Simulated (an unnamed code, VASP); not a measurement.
**BaO: VASP beside the unnamed code**

The input INCAR:

```
SYSTEM = BaO
PREC = Accurate
ENCUT = 600
EDIFF = 1E-6
ISMEAR = -1
SIGMA = 0.05
LREAL = .FALSE.
LASPH = .TRUE.
NELM = 120
ALGO = Normal
ISIF = 2
LWAVE = .FALSE.
LCHARG = .FALSE.
NBANDS = 15
GGA_COMPAT = .FALSE.
```

The input KPOINTS:

```
Automatic mesh
0
G
  8 8 8
  0 0 0
```

File POSCAR:

```
BaO
1.0
    0.0000000000      2.7682124513      2.7682124513
    2.7682124513      0.0000000000      2.7682124513
    2.7682124513      2.7682124513      0.0000000000
Ba O
1 1
Direct
    0.0000000000      0.0000000000      0.0000000000
    0.5000000000      0.5000000000      0.5000000000
```

File input.yaml:

```yaml
crystal:
  lattice:
    - [0.0, 2.7682124513, 2.7682124513]
    - [2.7682124513, 0.0, 2.7682124513]
    - [2.7682124513, 2.7682124513, 0.0]
  atoms:
    - { symbol: Ba, position: [0.0, 0.0, 0.0] }
    - { symbol: O, position: [0.5, 0.5, 0.5] }
hamiltonian:
  xc: lda
  pseudopotentials: { kind: paw }
kpoints:
  mp_grid: { grid: [8, 8, 8] }
scf:
  occupations: { method: fermi_dirac, width: 0.05 }
output:
  forces: true
  stress: true
  eigenvalues: true
```

Alike in both runs: task single point; functional LDA; k mesh 8 × 8 × 8; occupations fermi-dirac, width 0.05 eV; no spin polarisation.

```csv
,VASP,unnamed code
version,VASP 6.6.1,unnamed code
potentials or method,"VASP PAW LDA potentials, release 64 (Ba_sv, O)",unnamed-code PAW
plane-wave cutoff (eV),600,420
valence electrons in the cell,16,16
```

|  | VASP | unnamed code | unnamed code less VASP |
| --- | --- | --- | --- |
| gap on the k mesh at the Fermi level (eV) | 1.82 | 1.90 | +0.078 |
| least direct gap on the mesh (eV) | 1.82 | 1.90 | +0.078 |
| pressure (GPa) | -2.5 | -4.2 | -1.74 |

LDA's correlation is that of Perdew and Zunger in VASP and of Perdew and Wang (1992) in the unnamed code.

Spin-orbit coupling is off throughout.

How long it took:

|  | VASP | unnamed code |
| --- | --- | --- |
| wall time | not given | 1.1 s |
| run on | 1 core | 2 threads |
| processor | Intel Xeon 6975P-C (Granite Rapids) | AMD EPYC 7R43 (Zen 3) |
| launch command | `mpirun -np 1 vasp_std > vasp.out` | `dft run input.yaml --threads 2 --pin off --max-ram 5632MiB --backend cpu --events-out ev --progress --plain --runs-dir out` |

Each time is that of a single run on a shared host, so it is rough. A time includes anything else that the run computed. The unnamed code was a development build.
